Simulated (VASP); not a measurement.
A run of VASP 6.6.1:

INCAR

```
SYSTEM = Al2Cu
PREC = Accurate ; ENCUT = 520
EDIFF = 1E-7 ; ISMEAR = 0
SIGMA = 0.15 ; LREAL = .False.
LASPH = .True. ; NELM = 80
ALGO = Fast ; ISIF = 2
LWAVE = .False. ; LCHARG = .True.
GGA = PE ; LELF = .True.
LVHAR = .True. ; NBANDS = 26
```

File KPOINTS:

```
regular mesh
0
Gamma
  10 10 10
  0 0 0
```

POSCAR

```
Al2Cu
1.0
   -3.1774500000      3.1774500000      2.3436500000
    3.1774500000     -3.1774500000      2.3436500000
    3.1774500000      3.1774500000     -2.3436500000
Al Cu
4 2
Direct
    0.1587211657      0.6587211657      0.8174423314
    0.6587211657      0.8412788343      0.5000000000
    0.8412788343      0.3412788343      0.1825576686
    0.3412788343      0.1587211657      0.5000000000
    0.7500000000      0.7500000000      0.0000000000
    0.2500000000      0.2500000000      0.0000000000
```

Potentials or basis: VASP PAW PBE potentials, release 64 (Al, Cu).

Run with:

```bash
$ cat potpaw_PBE.64/Al/POTCAR potpaw_PBE.64/Cu/POTCAR > POTCAR
$ mpirun -np 1 vasp_std > vasp.out
```

Hardware: 1 thread of Intel(R) Xeon(R) 6975P-C (Granite Rapids), with other jobs on the host.

Task: How long does it take, and how much memory?

Result: It took 8.5 min on 1 thread of Intel(R) Xeon(R) 6975P-C (Granite Rapids), on a shared host, peak memory 0.38 GiB. Counts: scf iterations 19, k points 102.
